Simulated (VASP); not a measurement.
Here is a VASP 6.6.1 calculation.

INCAR

```
SYSTEM = BeSe3
  ALGO = Normal
  EDIFF = 1E-7
  EDIFFG = -0.08
  ENCUT = 600
  GGA = PE
  GGA_COMPAT = .False.
  IBRION = 2
  ISIF = 3
  ISMEAR = 0
  LASPH = .True.
  LCHARG = .False.
  LREAL = .False.
  LWAVE = .False.
  NELM = 120
  NELMIN = 4
  NSW = 36
  PREC = Accurate
  SIGMA = 0.2
```

KPOINTS

```
k-points
0
Gamma
  5 5 5
  0 0 0
```

Contents of POSCAR:

```
BeSe3
1.0
    0.0000000000      3.7922082200      3.7922082200
    3.7922082200      0.0000000000      3.7922082200
    3.7922082200      3.7922082200      0.0000000000
Be Se
1 3
Direct
    0.0000000000      0.0000000000      0.0000000000
    0.5000000000      0.5000000000      0.5000000000
    0.2500000000      0.2500000000      0.2500000000
    0.7500000000      0.7500000000      0.7500000000
```

Potentials or basis: VASP PAW PBE potentials, release 64 (Be, Se).

Command:

```console
$ cat potpaw_PBE.64/Be/POTCAR potpaw_PBE.64/Se/POTCAR > POTCAR
$ mpirun -np 1 vasp_std > vasp.out
```

Predict the relaxed cell.

a = 4.689 Å, b = 4.689 Å, c = 4.689 Å, α = 60.00°, β = 60.00°, γ = 60.00°.

Predict the relaxed volume.

18.23 Å³/atom.

Final structure:
```
Be Se
1.0
     0.00000    3.31584    3.31584
     3.31584    0.00000    3.31584
     3.31584    3.31584    0.00000
Be Se
1 3
Direct
  0.00000 0.00000 0.00000
  0.50000 0.50000 0.50000
  0.25000 0.25000 0.25000
  0.75000 0.75000 0.75000
```

Caveat: the volume moved by over 15 % at a fixed basis, so the end points are rough.

Timing: the PBE cell relaxation behind this (4 atoms in its input) took 2.1 min on one MPI rank of Intel Xeon 8481C. The host was shared, so the time is rough.
